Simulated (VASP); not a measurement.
Wanted: the native input for a VASP 6.6.1 run.

```
Task                   : single point
Functional             : PBEsol
Potentials or basis    : VASP PAW PBE potentials, release 64 (Hf_pv, C)
Cutoff                 : 600 eV
k mesh                 : 9 × 9 × 5
Occupations            : fermi-dirac, width 0.15 eV
Spin                   : no spin polarisation
Dipole correction      : no
Further INCAR settings : ALGO = Normal; EDIFF = 1e-06; NBANDS = 22
```

The structure of HfC lies in POSCAR:

```
HfC
1.0
    3.3428660000      0.0000000000      0.0000000000
   -1.6714330000      2.8950068774      0.0000000000
    0.0000000000      0.0000000000      5.2027140000
Hf C
2 2
Direct
    0.6666666667      0.3333333333      0.7500000000
    0.3333333333      0.6666666667      0.2500000000
    0.0000000000      0.0000000000      0.0000000000
    0.0000000000      0.0000000000      0.5000000000
```

These files were run (other wordings do the same):

INCAR

```
SYSTEM = HfC
ALGO     = Normal         ! electronic algorithm
EDIFF    = 1E-6           ! SCF threshold, eV
ENCUT    = 600            ! plane-wave cutoff, eV
GGA      = PS             ! functional
GGA_COMPAT= .FALSE.      
ISIF     = 2              ! what is computed and relaxed
ISMEAR   = -1             ! smearing method
LASPH    = .TRUE.         ! aspherical terms in the spheres
LCHARG   = .FALSE.        ! write CHGCAR
LREAL    = .FALSE.        ! projectors in reciprocal space
LWAVE    = .FALSE.        ! write WAVECAR
NBANDS   = 22             ! bands
NELM     = 120            ! most SCF steps
PREC     = Accurate       ! precision mode
SIGMA    = 0.15           ! smearing width, eV
```

KPOINTS

```
k-points
0
G
  9 9 5
  0 0 0
```

Potentials or basis: VASP PAW PBE potentials, release 64 (Hf_pv, C).

Run with:

```bash
$ cat potpaw_PBE.64/Hf_pv/POTCAR potpaw_PBE.64/C/POTCAR > POTCAR
$ mpirun -np 1 vasp_std > vasp.out
```

Results of the run:

| Item | Value |
| --- | --- |
| Pressure | -7.9 GPa |
| Band gap on the k mesh | zero (bands 14 and 15 overlap by 1.06 eV) |

Caveat: the cell stands under tension; the PAW data sets were made with another functional, which shifts forces and pressure a little; spin-orbit coupling is left out, which moves the levels of the heavy elements.

Wall time 46 s on 1 thread of Intel(R) Xeon(R) Processor (Emerald Rapids), with other jobs on the host, peak memory 0.2 GiB.
